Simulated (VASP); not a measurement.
# CoSi2 (fluorite type) (Fm-3m) in VASP: further runs

CoSi2 (fluorite type) is run at these levels: PBEsol; tasks: single point.

Everything below comes from runs of VASP 6.6.1. Logs are shortened: lines on timing, memory, paths and dates and some standing lists are left out, and cuts for length are marked.

## (1) The cell of the first run

Symmetry: Fm-3m, No. 225, cubic system. Conventional cell: a = 4.530 Å, b = 4.530 Å, c = 4.530 Å, α = 90.00°, β = 90.00°, γ = 90.00°. Co (site symmetry m-3m) has 8 Si at 1.96 Å within 2.6 Å. Si (site symmetry -43m) has 4 Co at 1.96 Å and 6 Si at 2.26 Å within 2.6 Å.

## (2) Single point, PBEsol (7.75 Å³/atom)

Input file POSCAR:

```
CoSi2
1.0
    0.0000000000      2.2649688832      2.2649688832
    2.2649688832      0.0000000000      2.2649688832
    2.2649688832      2.2649688832      0.0000000000
Co Si
1 2
Direct
    0.0000000000      0.0000000000      0.0000000000
    0.2500000000      0.2500000000      0.2500000000
    0.7500000000      0.7500000000      0.7500000000
```

Input file INCAR.step1:

```
SYSTEM = CoSi2
PREC = Accurate
ENCUT = 520
EDIFF = 1E-6
ISMEAR = -1
SIGMA = 0.1
LREAL = .False.
LASPH = .True.
NELM = 120
ALGO = Normal
ISIF = 2
LWAVE = .False.
LCHARG = .True.
LMAXMIX = 4
GGA = PS
NBANDS = 16
GGA_COMPAT = .False.
NEDOS = 2001
LORBIT = 11
```

Input file KPOINTS.step1:

```
Automatic mesh
0
Gamma
  11 11 11
  0 0 0
```

Input file INCAR.step2:

```
SYSTEM = CoSi2
PREC = Accurate
ENCUT = 520
EDIFF = 1E-6
ISMEAR = -5
SIGMA = 0.1
LREAL = .False.
LASPH = .True.
NELM = 120
ALGO = Normal
ISIF = 2
LWAVE = .False.
LCHARG = .False.
LMAXMIX = 4
GGA = PS
LORBIT = 10
NEDOS = 2001
ICHARG = 11
GGA_COMPAT = .False.
```

Input file KPOINTS.step2:

```
Automatic mesh
0
Gamma
  17 17 17
  0 0 0
```

Potentials or basis: VASP PAW PBE potentials, release 64 (Co, Si).

Launch:

```bash
cat potpaw_PBE.64/Co/POTCAR potpaw_PBE.64/Si/POTCAR > POTCAR
cp INCAR.step1 INCAR
cp KPOINTS.step1 KPOINTS
mpirun -np 1 vasp_std > vasp.out
cp INCAR.step2 INCAR
cp KPOINTS.step2 KPOINTS
mpirun -np 1 vasp_std > vasp.out
```

OUTCAR:

```text
SYSTEM = CoSi2
   PREC = Accurate
   ENCUT = 520
   EDIFF = 1E-6
   ISMEAR = -5
   LREAL = .False.
   LASPH = .True.
   NELM = 120
   ISIF = 2
   GGA = PS
   LORBIT = 10
   ICHARG = 11

 ion  position               nearest neighbor table
   1  0.000  0.000  0.000-   3 1.96   3 1.96   3 1.96   2 1.96   3 1.96   2 1.96   2 1.96   2 1.96

   2  0.250  0.250  0.250-   1 1.96   1 1.96   1 1.96   1 1.96   3 2.26   3 2.26   3 2.26   3 2.26
                             3 2.26   3 2.26
   3  0.750  0.750  0.750-   1 1.96   1 1.96   1 1.96   1 1.96   2 2.26   2 2.26   2 2.26   2 2.26
                             2 2.26   2 2.26

  LATTYP: Found a face centered cubic cell.
 ALAT       =     4.5299377664

  Lattice vectors:

 A1 = (   0.0000000000,   2.2649688832,   2.2649688832)
 A2 = (   2.2649688832,   0.0000000000,   2.2649688832)
 A3 = (   2.2649688832,   2.2649688832,   0.0000000000)

Analysis of symmetry for initial positions (statically):
=====================================================================
 Subroutine PRICEL returns:
 Original cell was already a primitive cell.

 Routine SETGRP: Setting up the symmetry group for a
 face centered cubic supercell.

 Subroutine GETGRP returns: Found 48 space group operations
 (whereof 48 operations were pure point group operations)
 out of a pool of 48 trial point group operations.

The static configuration has the point symmetry O_h .

Analysis of symmetry for dynamics (positions and initial velocities):
=====================================================================
 Subroutine PRICEL returns:
 Original cell was already a primitive cell.

 Routine SETGRP: Setting up the symmetry group for a
 face centered cubic supercell.

 Subroutine GETGRP returns: Found 48 space group operations
 (whereof 48 operations were pure point group operations)
 out of a pool of 48 trial point group operations.

The dynamic configuration has the point symmetry O_h .

 Subroutine INISYM returns: Found 48 space group operations
 (whereof 48 operations are pure point group operations),
 and found     1 'primitive' translations

----------------------------------------------------------------------------------------

                                     Primitive cell

  volume of cell :      23.2390

  direct lattice vectors                    reciprocal lattice vectors
     0.000000000  2.264968883  2.264968883    -0.220753585  0.220753585  0.220753585
     2.264968883  0.000000000  2.264968883     0.220753585 -0.220753585  0.220753585
     2.264968883  2.264968883  0.000000000     0.220753585  0.220753585 -0.220753585

  length of vectors
     3.203149713  3.203149713  3.203149713     0.382356425  0.382356425  0.382356425

  position of ions in fractional coordinates (direct lattice)
     0.000000000  0.000000000  0.000000000
     0.250000000  0.250000000  0.250000000
     0.750000000  0.750000000  0.750000000

  ion indices of the primitive-cell ions
   primitive index   ion index
                 1           1
                 2           2
                 3           3

----------------------------------------------------------------------------------------

 KPOINTS: Automatic mesh

Automatic generation of k-mesh.
 Grid dimensions read from file:
 generate k-points for:   17   17   17

 Generating k-lattice:

  Cartesian coordinates                     Fractional coordinates (reciprocal lattice)
    -0.012985505  0.012985505  0.012985505     0.058823529  0.000000000  0.000000000
     0.012985505 -0.012985505  0.012985505     0.000000000  0.058823529  0.000000000
     0.012985505  0.012985505 -0.012985505     0.000000000  0.000000000  0.058823529

  Length of vectors
     0.022491554  0.022491554  0.022491554

  Shift w.r.t. Gamma in fractional coordinates (k-lattice)
     0.000000000  0.000000000  0.000000000

 TETIRR: Found    693 inequivalent tetrahedra from    29478

 Subroutine IBZKPT returns following result:
 ===========================================

 Found    165 irreducible k-points:

 Following reciprocal coordinates:
            Coordinates               Weight
  0.000000  0.000000  0.000000      1.000000
  0.058824  0.000000  0.000000      8.000000
  0.117647  0.000000  0.000000      8.000000
  0.176471  0.000000  0.000000      8.000000
  0.235294  0.000000  0.000000      8.000000
  0.294118  0.000000  0.000000      8.000000
[... 16 lines left out ...]
 -0.176471  0.058824  0.000000     24.000000
 -0.117647  0.058824  0.000000     24.000000
 [... further k-points ...]
   k-points           NKPTS =    165   k-points in BZ     NKDIM =    165   number of bands    NBANDS=     12
   number of dos      NEDOS =   2001   number of ions     NIONS =      3
   total plane-waves  NPLWV =  13824
   dimension x,y,z NGX =    24 NGY =   24 NGZ =   24
   dimension x,y,z NGXF=    48 NGYF=   48 NGZF=   48
   ions per type =               1   2
   NGX,Y,Z   is equivalent  to a cutoff of  12.46, 12.46, 12.46 a.u.
   NGXF,Y,Z  is equivalent  to a cutoff of  24.91, 24.91, 24.91 a.u.
 SYSTEM =  CoSi2
   PREC   = accura    normal or accurate (medium, high low for compatibility)
   ISTART =      0    job   : 0-new  1-cont  2-samecut
   ICHARG =     11    charge: 1-file 2-atom 10-const
   ISPIN  =      1    spin polarized calculation?
   LNONCOLLINEAR =      F non collinear calculations
   LSORBIT =      F    spin-orbit coupling
   LASPH  =      T    aspherical Exc in radial PAW
   ENCUT  =  520.0 eV  38.22 Ry    6.18 a.u.   5.96  5.96  5.96*2*pi/ulx,y,z
   NELM   =    120;   NELMIN=  2; NELMDL=  0     # of ELM steps
   EDIFF  = 0.1E-05   stopping-criterion for ELM
   LREAL  =      F    real-space projection
   EDIFFG = 0.1E-04   stopping-criterion for IOM
   NSW    =      0    number of steps for IOM
   IBRION =     -1    ionic relax: 0-MD 1-quasi-New 2-CG
   NFREE  =      0    steps in history (QN), initial steepest desc. (CG)
   ISIF   =      2    stress and relaxation
   ISYM   =      2    0-nonsym 1-usesym 2-fastsym
   POTIM  = 0.5000    time-step for ionic-motion
   TEBEG  =    0.0;   TEEND  =   0.0 temperature during run
   PSTRESS=    0.0 pullay stress
   NELECT =      17.0000    total number of electrons
   NUPDOWN=      -1.0000    fix difference up-down
   EMIN   =  10.00;   EMAX   =-10.00  energy-range for DOS
   EFERMI =   0.00;   METHOD = LEGACY
   ISMEAR =    -5;   SIGMA  =   0.10  broadening in eV -4-tet -1-fermi 0-gaus
   EFERMI_NEDOS =   21; number of points for ismear=-14 and -15
   IALGO  =     38    algorithm
   IMIX   =      4    mixing-type and parameters
     AMIX     =   0.40;   BMIX     =  1.00
     AMIX_MAG =   1.60;   BMIX_MAG =  1.00
  volume/ion in A,a.u.               =       7.75        52.27
  Fermi-wavevector in a.u.,A,eV,Ry     =   1.475091  2.787518 29.604840  2.175894
  Thomas-Fermi vector in A             =   2.589783
   LORBIT       =     10    0 simple, 1 ext, 2 COOP (PROOUT), +10 PAW based schemes
   GGA     = PS    functional components
   LHFCALC =     F    Hartree Fock is set to
   AEXX    =    0.0000 exact exchange contribution
   IVDW    =     0    specifies the selected vdW correction
   LEPSILON=     F    determine dielectric tensor
   LRPA    =     F    only Hartree local field effects (RPA)
 non-spin polarized calculation
 Fermi weights with tetrahedron method with Bloechl corrections
  energy-cutoff  :      520.00
  volume of cell :       23.24
 maximum number of plane-waves:       638

 number of electron      17.0000008 magnetization

 Free energy of the ion-electron system (eV)
  ---------------------------------------------------
  ext. energy  EPLUGINS =         0.00000000
  ---------------------------------------------------
  free energy    TOTEN  =       -13.34911162 eV

  energy without entropy =      -13.34911162  energy(sigma->0) =      -13.34911162

 E-fermi :  18.4942     XC(G=0): -14.3405

 val. band max:       18.5309573414   @ k =  -0.3529   0.1765   0.0000
 cond. band min:      18.4503581073   @ k =  -0.1176   0.1765   0.0588
 fundamental gap:     -0.0805992341
 Fermi energy:        18.4942099545

 k-point     1 :       0.0000    0.0000    0.0000
  band No.  band energies     occupation
      1       0.8460      2.00000
      2      11.4555      2.00000
      3      11.4555      2.00000
      4      11.4555      2.00000
      5      14.0458      2.00000
      6      14.0458      2.00000
      7      21.6775      0.00000
      8      21.6775      0.00000
      9      21.6775      0.00000
     10      24.4739      0.00000
     11      24.4739      0.00000
     12      24.4739      0.00000

 k-point     2 :       0.0588    0.0000    0.0000
  band No.  band energies     occupation
      1       0.9229      2.00000
      2      11.3765      2.00000
      3      11.4842      2.00000
      4      11.4842      2.00000
      5      14.0191      2.00000
      6      14.0191      2.00000
      7      20.9640      0.00000
      8      21.5972      0.00000
      9      21.5972      0.00000
     10      24.6238      0.00000
     11      24.6238      0.00000
     12      24.6419      0.00000

 k-point     3 :       0.1176    0.0000    0.0000
  band No.  band energies     occupation
      1       1.1525      2.00000
      2      11.1381      2.00000
      3      11.5635      2.00000
      4      11.5635      2.00000
      5      13.9546      2.00000
      6      13.9546      2.00000
      7      19.6113     -0.05299
      8      21.3530      0.00000
      9      21.3530      0.00000
     10      24.6271      0.00000
     11      25.0019      0.00000
     12      25.0019      0.00000
[... 286 lines left out ...]
 k-point    23 :      -0.1765    0.0588    0.0000
  band No.  band energies     occupation
      1       1.7567      2.00000
      2      10.5608      2.00000
      3      11.6038      2.00000
      4      11.8051      2.00000
      5      13.6558      2.00000
      6      14.0790      2.00000
      7      17.7725      2.10686
      8      19.7879      0.00000
      9      21.4896      0.00000
     10      24.0033      0.00000
     11      24.2019      0.00000
     12      25.2705      0.00000

 k-point    24 :      -0.1176    0.0588    0.0000
  band No.  band energies     occupation
      1       1.3301      2.00000
      2      10.9996      2.00000
      3      11.5373      2.00000
      4      11.6652      2.00000
      5      13.7641      2.00000
      6      14.0580      2.00000
      7      19.1044     -0.02228
      8      20.2507      0.00000
      9      21.9522      0.00000
     10      24.6089      0.00000
     11      24.6472      0.00000
     12      24.7416      0.00000

 [... further k-points ...]
[... 5 lines left out ...]
  --------------------------------------------------------------------------------------
  -------------------------------------------------------------------------------------
  Total       37.6525380     37.6525380     37.6525380     -0.0000000      0.0000000      0.0000000
  in kB     2595.9009816   2595.9009816   2595.9009816     -0.0000000      0.0000000      0.0000000
  external PRESSURE =    2595.9009816 kB  Pullay stress =       0.0000000 kB

 VOLUME and BASIS-vectors are now :
 -----------------------------------------------------------------------------
  energy-cutoff  :      520.00
  volume of cell :       23.24
      direct lattice vectors                 reciprocal lattice vectors
     0.000000000  2.264968883  2.264968883    -0.220753585  0.220753585  0.220753585
     2.264968883  0.000000000  2.264968883     0.220753585 -0.220753585  0.220753585
     2.264968883  2.264968883  0.000000000     0.220753585  0.220753585 -0.220753585

 POSITION                                       TOTAL-FORCE (eV/Angst)
 -----------------------------------------------------------------------------------
      0.00000      0.00000      0.00000         0.000000      0.000000      0.000000
      1.13248      1.13248      1.13248        -0.000000     -0.000000     -0.000000
      3.39745      3.39745      3.39745         0.000000      0.000000      0.000000
 -----------------------------------------------------------------------------------
    total drift:                               -0.000000      0.000000      0.000000

  FREE ENERGIE OF THE ION-ELECTRON SYSTEM (eV)
  ---------------------------------------------------
  free  energy   TOTEN  =       -13.3491116218 eV

  energy  without entropy=      -13.3491116218  energy(sigma->0) =      -13.34911162

 total charge

# of ion       s       p       d       tot
------------------------------------------
    1        0.896   1.510   8.407  10.813
    2        0.790   1.331   0.000   2.121
    3        0.790   1.331   0.000   2.121
--------------------------------------------------
tot          2.475   4.172   8.407  15.055
```

Wall time 57 s (1 thread of Intel Xeon 8259CL, shared host); peak memory 0.17 GiB.

What came out:

```
Valence electrons inside the program's atomic spheres : Co 10.81; Si 2.12
```

Caveat: the PAW data sets were made with another functional, which shifts forces and pressure a little; the run has no spin polarisation; tetrahedron occupations give inexact forces and stress in metals. Spin polarisation is off, so any magnetic state and its effect on volume and gap are missing.

## (3) Single point, PBEsol (12.49 Å³/atom)

This run uses another cell than the first one, of 12.49 Å³/atom.

Input file POSCAR:

```
CoSi2
1.0
    0.0000000000      2.6562259186      2.6562259186
    2.6562259186      0.0000000000      2.6562259186
    2.6562259186      2.6562259186      0.0000000000
Co Si
1 2
Direct
    0.0000000000      0.0000000000      0.0000000000
    0.2500000000      0.2500000000      0.2500000000
    0.7500000000      0.7500000000      0.7500000000
```

Input file INCAR.step1:

```
PREC = Accurate
ENCUT = 520
EDIFF = 1E-6
ISMEAR = -1
SIGMA = 0.1
LREAL = F
LASPH = T
NELM = 120
ALGO = Normal
ISIF = 2
LWAVE = F
LCHARG = T
LMAXMIX = 4
GGA = PS
NBANDS = 16
GGA_COMPAT = F
NEDOS = 2001
LORBIT = 11
```

Input file KPOINTS.step1:

```
Automatic mesh
0
Gamma
  11 11 11
```

Input file INCAR.step2:

```
PREC = Accurate
ENCUT = 520
EDIFF = 1E-6
ISMEAR = -5
SIGMA = 0.1
LREAL = F
LASPH = T
NELM = 120
ALGO = Normal
ISIF = 2
LWAVE = F
LCHARG = F
LMAXMIX = 4
GGA = PS
LORBIT = 11
NEDOS = 1001
ICHARG = 11
GGA_COMPAT = F
```

Input file KPOINTS.step2:

```
Automatic mesh
0
Gamma
  17 17 17
```

Potentials or basis: VASP PAW PBE potentials, release 64 (Co, Si).

Launch:

```bash
cat potpaw_PBE.64/Co/POTCAR potpaw_PBE.64/Si/POTCAR > POTCAR
cp INCAR.step1 INCAR
cp KPOINTS.step1 KPOINTS
mpirun -np 1 vasp_std > vasp.out
cp INCAR.step2 INCAR
cp KPOINTS.step2 KPOINTS
mpirun -np 1 vasp_std > vasp.out
```

OUTCAR:

```text
PREC = Accurate
   ENCUT = 520
   EDIFF = 1E-6
   ISMEAR = -5
   LREAL = F
   LASPH = T
   NELM = 120
   ISIF = 2
   GGA = PS
   LORBIT = 11
   ICHARG = 11

 ion  position               nearest neighbor table
   1  0.000  0.000  0.000-   3 2.30   3 2.30   3 2.30   2 2.30   3 2.30   2 2.30   2 2.30   2 2.30

   2  0.250  0.250  0.250-   1 2.30   1 2.30   1 2.30   1 2.30   3 2.66   3 2.66   3 2.66   3 2.66
                             3 2.66   3 2.66
   3  0.750  0.750  0.750-   1 2.30   1 2.30   1 2.30   1 2.30   2 2.66   2 2.66   2 2.66   2 2.66
                             2 2.66   2 2.66
[... 562 lines left out ...]
  Total        0.0702366      0.0702366      0.0702366      0.0000000      0.0000000      0.0000000
  in kB        3.0022666      3.0022666      3.0022666      0.0000000      0.0000000      0.0000000
  external PRESSURE =       3.0022666 kB  Pullay stress =       0.0000000 kB

 VOLUME and BASIS-vectors are now :
 -----------------------------------------------------------------------------
  energy-cutoff  :      520.00
  volume of cell :       37.48
      direct lattice vectors                 reciprocal lattice vectors
     0.000000000  2.656225919  2.656225919    -0.188237001  0.188237001  0.188237001
     2.656225919  0.000000000  2.656225919     0.188237001 -0.188237001  0.188237001
     2.656225919  2.656225919  0.000000000     0.188237001  0.188237001 -0.188237001

 POSITION                                       TOTAL-FORCE (eV/Angst)
 -----------------------------------------------------------------------------------
      0.00000      0.00000      0.00000         0.000000     -0.000000     -0.000000
      1.32811      1.32811      1.32811        -0.000000      0.000000     -0.000000
      3.98434      3.98434      3.98434         0.000000     -0.000000      0.000000
 -----------------------------------------------------------------------------------
    total drift:                               -0.000000     -0.000000     -0.000000

  FREE ENERGIE OF THE ION-ELECTRON SYSTEM (eV)
  ---------------------------------------------------
  free  energy   TOTEN  =       -20.9814439268 eV

  energy  without entropy=      -20.9814439268  energy(sigma->0) =      -20.98144393

 total charge

# of ion       s       p       d       tot
------------------------------------------
    1        0.555   0.751   7.628   8.935
    2        0.716   0.887   0.000   1.604
    3        0.716   0.887   0.000   1.604
--------------------------------------------------
tot          1.988   2.526   7.628  12.142
```

OSZICAR.step1:

```text
N       E                     dE             d eps       ncg     rms          rms(c)
DAV:   1     0.588309643696E+02    0.58831E+02   -0.68626E+03  1824   0.101E+03
DAV:   2    -0.193243105626E+02   -0.78155E+02   -0.69271E+02  2024   0.202E+02
DAV:   3    -0.225795650442E+02   -0.32553E+01   -0.31732E+01  2304   0.454E+01
DAV:   4    -0.226368880566E+02   -0.57323E-01   -0.57288E-01  2136   0.568E+00
DAV:   5    -0.226383855024E+02   -0.14974E-02   -0.14974E-02  2344   0.964E-01    0.155E+01
DAV:   6    -0.263135911718E+02   -0.36752E+01   -0.26468E+01  1928   0.107E+02    0.179E+01
DAV:   7    -0.210503063403E+02    0.52633E+01   -0.11771E+01  2248   0.835E+01    0.343E+00
DAV:   8    -0.210379975484E+02    0.12309E-01   -0.78423E-01  2096   0.573E+00    0.195E+00
DAV:   9    -0.210002212416E+02    0.37776E-01   -0.88880E-02  2200   0.559E+00    0.502E-01
DAV:  10    -0.209998715433E+02    0.34970E-03   -0.66272E-03  2496   0.128E+00    0.132E-01
DAV:  11    -0.209996923274E+02    0.17922E-03   -0.76165E-04  2496   0.499E-01    0.405E-02
DAV:  12    -0.209997055617E+02   -0.13234E-04   -0.46276E-05  2088   0.483E-02    0.155E-02
DAV:  13    -0.209997034327E+02    0.21290E-05   -0.41566E-06  2408   0.336E-02    0.617E-03
DAV:  14    -0.209997035437E+02   -0.11095E-06   -0.53586E-07  1080   0.843E-03
   1 F= -.20999704E+02 E0= -.20983100E+02  d E =-.332068E-01
```

Wall time 77 s (1 thread of Intel Xeon 8259CL, shared host); peak memory 0.21 GiB.

Results:

```
Valence electrons inside the program's atomic spheres : Co 8.94; Si 1.60
```

Levels at points of the mesh, in eV from the Fermi level:
```tsv
k point	band 7	band 8	band 9	band 10	band 11	band 12
(0.00, 0.00, 0.00)	1.06	3.46	3.46	3.47	3.55	3.55
```

Caveat: the PAW data sets were made with another functional, which shifts forces and pressure a little; the run has no spin polarisation; tetrahedron occupations give inexact forces and stress in metals. Spin polarisation is off, so any magnetic state and its effect on volume and gap are missing.
